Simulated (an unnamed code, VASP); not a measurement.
## B2N3O: VASP beside the unnamed code

INCAR

```
SYSTEM = B2N3O
PREC     = Accurate       ! precision mode
ENCUT    = 600            ! plane-wave cutoff, eV
EDIFF    = 1E-7           ! SCF threshold, eV
ISMEAR   = 0              ! smearing method
SIGMA    = 0.1            ! smearing width, eV
LREAL    = .False.        ! projectors in reciprocal space
LASPH    = .True.         ! aspherical terms in the spheres
NELM     = 100            ! most SCF steps
ALGO     = Normal         ! electronic algorithm
ISIF     = 3              ! what is computed and relaxed
LWAVE    = .False.        ! write WAVECAR
LCHARG   = .False.        ! write CHGCAR
GGA      = PE             ! functional
IBRION   = 2              ! ionic algorithm
NSW      = 90             ! ionic steps
EDIFFG   = -0.04          ! ionic threshold
```

Contents of KPOINTS:

```
regular mesh
0
Gamma
  6 6 4
  0 0 0
```

Contents of POSCAR:

```
B2N3O
1.0
    3.5549236200      0.0000000000      0.0000000000
   -1.7774618100      3.0786541700      0.0000000000
    0.0000000000      0.0000000000      6.1362782300
B N O
2 3 1
Direct
    0.0000000000      0.0000000000      0.7635365100
    0.0000000000      0.0000000000      0.2364634900
    0.3333333300      0.6666666700      0.0739118300
    0.6666666700      0.3333333300      0.9260881700
    0.0000000000      0.0000000000      0.5000000000
    0.0000000000      0.0000000000      0.0000000000
```

Input for the unnamed code:

```yaml
crystal:
  lattice:
    - [3.55492362, 0.0, 0.0]
    - [-1.77746181, 3.07865417, 0.0]
    - [0.0, 0.0, 6.13627823]
  atoms:
    - { symbol: B, position: [0.0, 0.0, 0.76353651] }
    - { symbol: B, position: [0.0, 0.0, 0.23646349] }
    - { symbol: "N", position: [0.33333333, 0.66666667, 0.07391183] }
    - { symbol: "N", position: [0.66666667, 0.33333333, 0.92608817] }
    - { symbol: "N", position: [0.0, 0.0, 0.5] }
    - { symbol: O, position: [0.0, 0.0, 0.0] }
basis:
  ecutwfc: 420
kpoints:
  mp_grid: { grid: [6, 6, 4] }
hamiltonian:
  xc: pbe
scf:
  occupations: { method: gaussian, width: 0.1 }
  lower_state_search: "off"
output:
  forces: true
  stress: true
  eigenvalues: true
relax:
  adjacent_minimum: "off"
  f_tol: 0.04
  max_steps: 70
  cell: { stress_tol: 0.4 }
```

Alike in both runs: task relaxation of cell and atoms; functional PBE; k mesh 6 × 6 × 4; occupations gaussian, width 0.1 eV; no spin polarisation.

```csv
,VASP,unnamed code
version,VASP 6.6.1,unnamed code
potentials or method,"VASP PAW PBE potentials, release 64 (B, N, O)","scalar-relativistic, plane waves, PAW"
plane-wave cutoff (eV),600,420
valence electrons in the cell,27,27
```

```csv
,VASP,unnamed code,unnamed code less VASP
"gap on the k mesh at the Fermi level, each at its own relaxed structure (eV)",none,none,-
relaxed volume (Å³/atom),11.45,11.53,+0.085
relaxed length of the cell vector where the two differ most in proportion (Å),3.905,3.917,+0.0128
```

A gap of «none» marks a metal or a gap that the smearing closes.

Time and hardware:

|  | VASP | unnamed code |
| --- | --- | --- |
| wall time | not given | 37 s |
| run on | 1 core | 1 thread |
| processor | Intel Xeon Platinum 8259CL (Skylake/Cascade Lake) | Intel Xeon at 2.7 GHz |
| launch command | `mpirun -np 1 vasp_std > vasp.out` | `dft run input.yaml --threads 1 --pin off --max-ram 2560MiB --backend cpu --events-out ev --progress --plain --runs-dir out` |

Each time is that of a single run on a shared host, so it is rough. The unnamed code's time covers its whole relaxation, of 14 steps. The unnamed code was a development build. These times show the scale of the cost.
